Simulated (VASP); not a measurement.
# BeB2N (C2/m) in VASP: relaxation of cell and atoms with PBE

Aim: the relaxation of cell and atoms of BeB2N with PBE.

Program: VASP 6.6.1. These are calculated values, not measurements. Logs are shortened: lines on timing, memory, paths and dates and some standing lists are left out, and cuts for length are marked.

## Step 1: The cell of the first run

It takes space group C2/m (No. 12, monoclinic). The conventional cell has a = 3.800 Å, b = 3.045 Å, c = 5.574 Å, α = 90.00°, β = 101.83°, γ = 90.00°. Be (site symmetry 2/m) has 6 Be at 2.43 to 3.04 Å and 8 B at 2.86 to 3.21 Å and 6 N at 3.03 to 3.18 Å within 3.3 Å. B (site symmetry -1) has 2 N at 1.22 Å and 2 B at 1.52 Å within 1.6 Å. N (site symmetry 2/m) has 4 B at 1.22 Å within 1.6 Å.

The cell was generated, and may not be a known phase.

## Step 2: Relaxation of cell and atoms, PBE

Input file INCAR:

```
PREC     = Accurate       # precision mode
ENCUT    = 1330           # plane-wave cutoff, eV
EDIFF    = 1E-7           # SCF threshold, eV
ISMEAR   = 0              # smearing method
SIGMA    = 0.1            # smearing width, eV
LREAL    = F              # projectors in reciprocal space
LASPH    = T              # aspherical terms in the spheres
NELM     = 120            # most SCF steps
ALGO     = Normal         # electronic algorithm
ISIF     = 3              # what is computed and relaxed
LWAVE    = F              # write WAVECAR
LCHARG   = F              # write CHGCAR
GGA      = PE             # functional
IBRION   = 2              # ionic algorithm
NSW      = 90             # ionic steps
EDIFFG   = -0.04          # ionic threshold
GGA_COMPAT= F            
NELMIN   = 4
```

Input file KPOINTS:

```
regular mesh
0
Gamma
  8 8 4
```

Input file POSCAR:

```
BeB2N
1.0
    1.8999719500     -1.5224041700      0.0000000000
    1.8999719500      1.5224041700      0.0000000000
   -1.1428017700      0.0000000000      5.4551644100
Be B N
1 2 1
Direct
    0.0000000000      0.0000000000      0.0000000000
    0.0000000000      0.5000000000      0.5000000000
    0.5000000000      0.0000000000      0.5000000000
    0.5000000000      0.5000000000      0.5000000000
```

Potentials or basis: VASP PAW PBE potentials, release 64 (Be, B_h, N_h).

Run with:

```sh
$ cat potpaw_PBE.64/Be/POTCAR potpaw_PBE.64/B_h/POTCAR potpaw_PBE.64/N_h/POTCAR > POTCAR
$ mpirun -np 1 vasp_std > vasp.out
```

OUTCAR:

```text
PREC = Accurate
   ENCUT = 1330
   EDIFF = 1E-7
   ISMEAR = 0
   LREAL = F
   LASPH = T
   NELM = 120
   ISIF = 3
   GGA = PE
   IBRION = 2
   NSW = 90
   EDIFFG = -0.04
   NELMIN = 4

 ion  position               nearest neighbor table
   1  0.000  0.000  0.000-
   2  0.000  0.500  0.500-   4 1.22   4 1.22
   3  0.500  0.000  0.500-   4 1.22   4 1.22
   4  0.500  0.500  0.500-   2 1.22   3 1.22   3 1.22   2 1.22

  LATTYP: Found a base centered monoclinic cell.
 ALAT       =     3.7999439000
 B/A-ratio  =     0.8012771820
 C/A-ratio  =     1.4667537194
 COS(beta)  =    -0.2050390218

  Lattice vectors:

 A1 = (   1.8999719500,  -1.5224041700,   0.0000000000)
 A2 = (   1.8999719500,   1.5224041700,   0.0000000000)
 A3 = (  -1.1428017700,   0.0000000000,   5.4551644100)

Analysis of symmetry for initial positions (statically):
=====================================================================
 Subroutine PRICEL returns:
 Original cell was already a primitive cell.

 Routine SETGRP: Setting up the symmetry group for a
 base centered monoclinic supercell.

 Subroutine GETGRP returns: Found  4 space group operations
 (whereof  4 operations were pure point group operations)
 out of a pool of  4 trial point group operations.

The static configuration has the point symmetry C_2h.

Analysis of symmetry for dynamics (positions and initial velocities):
=====================================================================
 Subroutine PRICEL returns:
 Original cell was already a primitive cell.

 Routine SETGRP: Setting up the symmetry group for a
 base centered monoclinic supercell.

 Subroutine GETGRP returns: Found  4 space group operations
 (whereof  4 operations were pure point group operations)
 out of a pool of  4 trial point group operations.

The dynamic configuration has the point symmetry C_2h.

 Subroutine INISYM returns: Found  4 space group operations
 (whereof  4 operations are pure point group operations),
 and found     1 'primitive' translations

----------------------------------------------------------------------------------------

                                     Primitive cell

  volume of cell :      31.5584

  direct lattice vectors                    reciprocal lattice vectors
     1.899971950 -1.522404170  0.000000000     0.263161780 -0.328427897  0.055129731
     1.899971950  1.522404170  0.000000000     0.263161780  0.328427897  0.055129731
    -1.142801770  0.000000000  5.455164410     0.000000000  0.000000000  0.183312532

  length of vectors
     2.434667917  2.434667917  5.573581849     0.424450578  0.424450578  0.183312532

  position of ions in fractional coordinates (direct lattice)
     0.000000000  0.000000000  0.000000000
     0.000000000  0.500000000  0.500000000
     0.500000000  0.000000000  0.500000000
     0.500000000  0.500000000  0.500000000

  ion indices of the primitive-cell ions
   primitive index   ion index
                 1           1
                 2           2
                 3           3
                 4           4

----------------------------------------------------------------------------------------

 KPOINTS: regular mesh

Automatic generation of k-mesh.
 Grid dimensions read from file:
 generate k-points for:    8    8    4

 Generating k-lattice:

  Cartesian coordinates                     Fractional coordinates (reciprocal lattice)
     0.032895222 -0.041053487  0.006891216     0.125000000  0.000000000  0.000000000
     0.032895222  0.041053487  0.006891216     0.000000000  0.125000000  0.000000000
     0.000000000  0.000000000  0.045828133     0.000000000  0.000000000  0.250000000

  Length of vectors
     0.053056322  0.053056322  0.045828133

  Shift w.r.t. Gamma in fractional coordinates (k-lattice)
     0.000000000  0.000000000  0.000000000

 Subroutine IBZKPT returns following result:
 ===========================================

 Found     78 irreducible k-points:

 Following reciprocal coordinates:
            Coordinates               Weight
  0.000000  0.000000  0.000000      1.000000
  0.125000  0.000000  0.000000      4.000000
  0.250000  0.000000  0.000000      4.000000
  0.375000  0.000000  0.000000      4.000000
  0.500000  0.000000  0.000000      2.000000
  0.125000  0.125000  0.000000      2.000000
[... 16 lines left out ...]
  0.125000  0.000000  0.250000      4.000000
  0.250000  0.000000  0.250000      4.000000
 [... further k-points ...]
   k-points           NKPTS =     78   k-points in BZ     NKDIM =     78   number of bands    NBANDS=     10
   number of dos      NEDOS =    301   number of ions     NIONS =      4
   total plane-waves  NPLWV =  63000
   dimension x,y,z NGX =    30 NGY =   30 NGZ =   70
   dimension x,y,z NGXF=    60 NGYF=   60 NGZF=  140
   ions per type =               1   2   1
   NGX,Y,Z   is equivalent  to a cutoff of  20.48, 20.48, 20.88 a.u.
   NGXF,Y,Z  is equivalent  to a cutoff of  40.97, 40.97, 41.76 a.u.
 SYSTEM =  unknown system
   PREC   = accura    normal or accurate (medium, high low for compatibility)
   ISTART =      0    job   : 0-new  1-cont  2-samecut
   ICHARG =      2    charge: 1-file 2-atom 10-const
   ISPIN  =      1    spin polarized calculation?
   LNONCOLLINEAR =      F non collinear calculations
   LSORBIT =      F    spin-orbit coupling
   LASPH  =      T    aspherical Exc in radial PAW
   ENCUT  = 1330.0 eV  97.75 Ry    9.89 a.u.   7.24  7.24 16.57*2*pi/ulx,y,z
   NELM   =    120;   NELMIN=  4; NELMDL= -5     # of ELM steps
   EDIFF  = 0.1E-06   stopping-criterion for ELM
   LREAL  =      F    real-space projection
   EDIFFG = -.4E-01   stopping-criterion for IOM
   NSW    =     90    number of steps for IOM
   IBRION =      2    ionic relax: 0-MD 1-quasi-New 2-CG
   NFREE  =      1    steps in history (QN), initial steepest desc. (CG)
   ISIF   =      3    stress and relaxation
   ISYM   =      2    0-nonsym 1-usesym 2-fastsym
   POTIM  = 0.5000    time-step for ionic-motion
   TEBEG  =    0.0;   TEEND  =   0.0 temperature during run
   PSTRESS=    0.0 pullay stress
   NELECT =      13.0000    total number of electrons
   NUPDOWN=      -1.0000    fix difference up-down
   EMIN   =  10.00;   EMAX   =-10.00  energy-range for DOS
   EFERMI =   0.00;   METHOD = LEGACY
   ISMEAR =     0;   SIGMA  =   0.10  broadening in eV -4-tet -1-fermi 0-gaus
   EFERMI_NEDOS =   21; number of points for ismear=-14 and -15
   IALGO  =     38    algorithm
   IMIX   =      4    mixing-type and parameters
     AMIX     =   0.40;   BMIX     =  1.00
     AMIX_MAG =   1.60;   BMIX_MAG =  1.00
  volume/ion in A,a.u.               =       7.89        53.24
  Fermi-wavevector in a.u.,A,eV,Ry     =   1.218104  2.301882 20.188009  1.483777
  Thomas-Fermi vector in A             =   2.353402
   LORBIT       =      0    0 simple, 1 ext, 2 COOP (PROOUT), +10 PAW based schemes
   GGA     = PE    functional components
   LHFCALC =     F    Hartree Fock is set to
   AEXX    =    0.0000 exact exchange contribution
   IVDW    =     0    specifies the selected vdW correction
   LEPSILON=     F    determine dielectric tensor
   LRPA    =     F    only Hartree local field effects (RPA)
 conjugate gradient relaxation of ions
 non-spin polarized calculation
 Gauss-broadening in eV      SIGMA  =   0.10
  energy-cutoff  :     1330.00
  volume of cell :       31.56
 maximum number of plane-waves:      3494
 NGX is ok and might be reduce to    30
   NGX = 15   NGY = 15   NGZ = 33

--------------------------------------- Ionic step        1  -------------------------------------------

 number of electron      13.0000000 magnetization

 Free energy of the ion-electron system (eV)
  ---------------------------------------------------
  ext. energy  EPLUGINS =         0.00000000
  ---------------------------------------------------
  free energy    TOTEN  =       -11.90052923 eV

  energy without entropy =      -11.89578410  energy(sigma->0) =      -11.89815667

------------------------ aborting loop because EDIFF is reached ----------------------------------------

  FORCE on cell =-STRESS in cart. coord.  units (eV):
  Direction    XX          YY          ZZ          XY          YZ          ZX
  --------------------------------------------------------------------------------------
  -------------------------------------------------------------------------------------
  Total       45.3452054     38.5539109      0.2008726      0.0000000      0.0000000      0.6532829
  in kB     2302.1147227   1957.3298876     10.1980278      0.0000000      0.0000000     33.1662903
  external PRESSURE =    1423.2142127 kB  Pullay stress =       0.0000000 kB
[... 728 lines left out ...]
 k-point    24 :       0.2500    0.0000    0.2500
  band No.  band energies     occupation
      1     -13.4226      2.00000
      2      -6.0532      2.00000
      3      -2.4949      2.00000
      4      -2.2268      2.00000
      5       1.0168      2.00000
      6       3.4113      2.00000
      7       4.8645      0.00002
      8       6.8368      0.00000
      9       8.3570      0.00000
     10       9.4516      0.00000

 [... further k-points ...]

[... ionic steps 4 to 57 ...]

--------------------------------------- Ionic step       58  -------------------------------------------

 number of electron      13.0000000 magnetization

------------------------ aborting loop because EDIFF is reached ----------------------------------------

  FORCE on cell =-STRESS in cart. coord.  units (eV):
  Direction    XX          YY          ZZ          XY          YZ          ZX
  --------------------------------------------------------------------------------------
  -------------------------------------------------------------------------------------
  Total       -0.0616023     -0.0280699     -0.2597126      0.0000000      0.0000000     -0.0864033
  in kB       -3.4705431     -1.5813976    -14.6316463      0.0000000      0.0000000     -4.8677777
  external PRESSURE =      -6.5611957 kB  Pullay stress =       0.0000000 kB
[... 61 lines left out ...]
  energy  without entropy=      -22.1552607759  energy(sigma->0) =      -22.15815491

--------------------------------------- Ionic step       60  -------------------------------------------

 number of electron      13.0000000 magnetization

 Free energy of the ion-electron system (eV)
  ---------------------------------------------------
  ext. energy  EPLUGINS =         0.00000000
  ---------------------------------------------------
  free energy    TOTEN  =       -22.16171408 eV

  energy without entropy =      -22.15582986  energy(sigma->0) =      -22.15877197

 E-fermi :   8.9377     XC(G=0): -11.8631

 val. band max:        8.9367222088   @ k =   0.3750   0.1250   0.5000
 cond. band min:       8.9610453140   @ k =   0.5000   0.2500   0.2500
 fundamental gap:      0.0243231052
 Fermi energy:         8.9376731124

 k-point     1 :       0.0000    0.0000    0.0000
  band No.  band energies     occupation
      1      -9.9923      2.00000
      2      -0.4042      2.00000
      3       1.9367      2.00000
      4       3.0134      2.00000
      5       3.2405      2.00000
      6       5.0567      2.00000
      7      11.6310      0.00000
      8      12.0320      0.00000
      9      12.2058      0.00000
     10      15.8001      0.00000
[... 330 lines left out ...]
  FREE ENERGIE OF THE ION-ELECTRON SYSTEM (eV)
  ---------------------------------------------------
  free  energy   TOTEN  =       -22.1617140806 eV

  energy  without entropy=      -22.1558298577  energy(sigma->0) =      -22.15877197

 reached required accuracy - stopping structural energy minimisation
```

It took 39 min on 1 thread of Intel Xeon Platinum 8559C (Emerald Rapids), shared host; peak memory 0.35 GiB.

Results:

| Quantity | Value |
| --- | --- |
| Free energy | -22.1617 eV |
| Relaxed volume | 7.09 Å³/atom |
| Relaxed cell | a = 3.590 Å, b = 3.590 Å, c = 2.751 Å, α = 93.53°, β = 93.53°, γ = 53.27° |
| Space group after relaxing (to 0.1 Å) | C2/m (No. 12) |
| Energy gained by relaxing | 2565.3 meV/atom |
| Ionic steps | 60 |
| Pressure after relaxing | -0.3 GPa |
| Band gap on the k mesh | zero (an odd number of electrons rules out a gap without spin polarisation) |

Step by step:
```
step  energy change (eV)  largest force (eV/Å)  pressure (GPa)  volume (Å³)
   1              0.0000                0.0000          142.32        31.56
   3             -7.2542                0.0000           -5.88        48.58
   5             -7.2656                0.0000           -3.40        47.67
   7             -8.3634                0.0000            0.26        43.75
   9             -8.3671                0.0000           -0.12        43.91
  11             -8.5600                0.0000           -6.80        42.86
  13             -7.8454                0.0000            0.30        34.35
  15             -9.1743                0.0000          -13.13        37.78
  17             -9.2167                0.0000          -14.39        38.96
  19             -9.2591                0.0000          -12.67        37.98
  21             -9.3645                0.0000           -7.80        36.74
  23             -9.4159                0.0000           -0.48        35.20
  25             -9.4169                0.0000           -0.14        35.11
  27             -9.4266                0.0000            0.33        34.83
  29             -9.4682                0.0000            2.50        33.67
  31             -9.4462                0.0000           13.11        28.03
  33             -9.5470                0.0000            9.42        29.41
  35             -9.5483                0.0000            9.41        29.38
  37             -9.5533                0.0000            9.33        29.26
  39             -9.5539                0.0000            9.19        28.77
  41             -9.5634                0.0000            9.09        28.97
  43             -9.6068                0.0000            8.15        29.07
  45             -9.7522                0.0000            4.74        29.46
  47            -10.0244                0.0000           -5.17        30.85
  49            -10.0651                0.0000           -4.88        30.70
  51            -10.1229                0.0000           15.75        27.18
  53            -10.1955                0.0000            5.13        28.50
  55            -10.1825                0.0000            1.80        27.20
  57            -10.2574                0.0000            1.74        28.11
  59            -10.2605                0.0000           -0.58        28.42
  60            -10.2612                0.0000           -0.35        28.36
```

Final structure:
```
Be B N
1.0
     3.06965   -1.60963    0.93640
     3.06965    1.60963    0.93640
    -0.98218    0.00000    2.57009
Be B N
1 2 1
Direct
  0.00000 0.00000 0.00000
  0.00000 0.50000 0.50000
  0.50000 0.00000 0.50000
  0.50000 0.50000 0.50000
```

Levels at points of the mesh, in eV from the Fermi level:
```
           k point  band 4  band 5  band 6  band 7  band 8  band 9
(0.00, 0.00, 0.00)   -5.92   -5.70   -3.88    2.69    3.09    3.27
(0.50, 0.00, 0.00)   -8.17   -2.15    0.35    2.38    3.50    4.92
(0.50, 0.50, 0.00)   -6.22   -2.31    0.29    0.39    2.94    6.15
(0.00, 0.00, 0.50)   -4.79   -4.60   -4.02   -0.68    2.97    4.02
(0.50, 0.00, 0.50)   -7.61   -5.76   -4.36   -1.71    1.25    4.67
(0.50, 0.50, 0.50)   -6.74   -5.92   -4.53    1.72    2.40    3.60
```

Caveat: a cell axis changed by over 15 % at a fixed basis, so the end point is rough; an odd number of electrons without spin polarisation forces a metal; a magnetic or distorted state may lie lower.

The gap in the log of VASP goes by the Fermi energy; the results here count the filled bands.